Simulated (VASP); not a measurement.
Mg7Te, 8 atoms in the cell. It takes space group P6/mmm (No. 191, hexagonal). Conventional cell: a = 9.184 Å, b = 9.184 Å, c = 5.516 Å, α = 90.00°, β = 90.00°, γ = 120.00°. Within 3.9 Å of Mg (site symmetry m2m) lie 3 Mg at 2.96 to 3.11 Å and 1 Te at 3.11 Å. Mg (site symmetry 6/mmm) has 2 Te at 2.76 Å within 3.6 Å. Te (site symmetry 6/mmm) has 8 Mg at 2.76 to 3.11 Å within 3.6 Å. The cell was generated, and may not be a known phase.

```yaml
Program: VASP 6.6.1
Task: single point
Functional: PBE
Potentials_or_basis: VASP PAW PBE potentials, release 64 (Mg, Te)
Cutoff: 600 eV
k_mesh: 3 × 3 × 3
Occupations: gaussian, width 0.2 eV
Spin: no spin polarisation
Dipole_correction: no
Further_INCAR_settings: ALGO = Normal; EDIFF = 1e-06; NBANDS = 20
```

Potentials or basis: VASP PAW PBE potentials, release 64 (Mg, Te).

Launch:

```console
$ cat potpaw_PBE.64/Mg/POTCAR potpaw_PBE.64/Te/POTCAR > POTCAR
$ mpirun -np 1 vasp_std > vasp.out
```

Hardware: 1 thread of Intel(R) Xeon(R) Processor (Emerald Rapids) (shared host).

Task: How long does it take, and how much memory?

Result: It took 4.3 min on 1 thread of Intel(R) Xeon(R) Processor (Emerald Rapids), on a shared host, peak memory 0.63 GiB. Counts: scf iterations 19, k points 6.
